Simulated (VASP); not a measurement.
## Si3Ru4: single point with PBE

Crystal: Si3Ru4.

```xyz
7
Lattice="3.9905 0.0000 0.0000 -1.9953 3.4559 0.0000 0.0000 0.0000 7.8534" Properties=species:S:1:pos:R:3 pbc="T T T"
Si    1.9953    1.1520    2.6910
Si    1.9953    1.1520    5.1624
Si    0.0000    0.0000    0.0000
Ru    0.0000    2.3039    3.9267
Ru    0.0000    0.0000    5.6327
Ru    0.0000    0.0000    2.2207
Ru    1.9953    1.1520    0.0000
```

```
Program             : VASP 6.6.1
Task                : single point
Functional          : PBE
Potentials or basis : VASP PAW PBE potentials, release 64 (Si, Ru_pv)
Cutoff              : 500 eV
k mesh              : 5 × 5 × 2
Occupations         : gaussian, width 0.2 eV
Spin                : no spin polarisation
```

The pressure is -0.2 GPa and the largest force is 0.058 eV/Å. The band gap on the k mesh is zero (band 34 reaches 10.03 eV, above the bottom of band 35 at 8.86 eV).

Forces on the atoms (eV/Å):
```
Si   0.000  0.000 -0.058
Si   0.000  0.000  0.058
Si   0.000  0.000  0.000
Ru   0.000  0.000  0.000
Ru   0.000  0.000 -0.020
Ru   0.000  0.000  0.020
Ru   0.000  0.000  0.000
```

Stress tensor (GPa, compression positive):
```
-0.33  0.00  0.00
 0.00 -0.33  0.00
 0.00  0.00  0.10
```

Levels at points of the mesh, in eV from the Fermi level:
| k point | band 32 | band 33 | band 34 | band 35 | band 36 | band 37 |
| --- | --- | --- | --- | --- | --- | --- |
| (0.00, 0.00, 0.00) | 0.22 | 0.22 | 0.83 | 0.83 | 1.35 | 3.00 |
| (0.00, 0.00, 0.50) | 0.06 | 0.08 | 0.08 | 0.32 | 0.32 | 3.57 |

It took 59 s on 1 thread of Intel(R) Xeon(R) Platinum 8259CL CPU @ 2.50GHz (Skylake/Cascade Lake), with other jobs on the host, peak memory 0.22 GiB.

Caveat: the k points lie up to 0.40 Å⁻¹ apart.
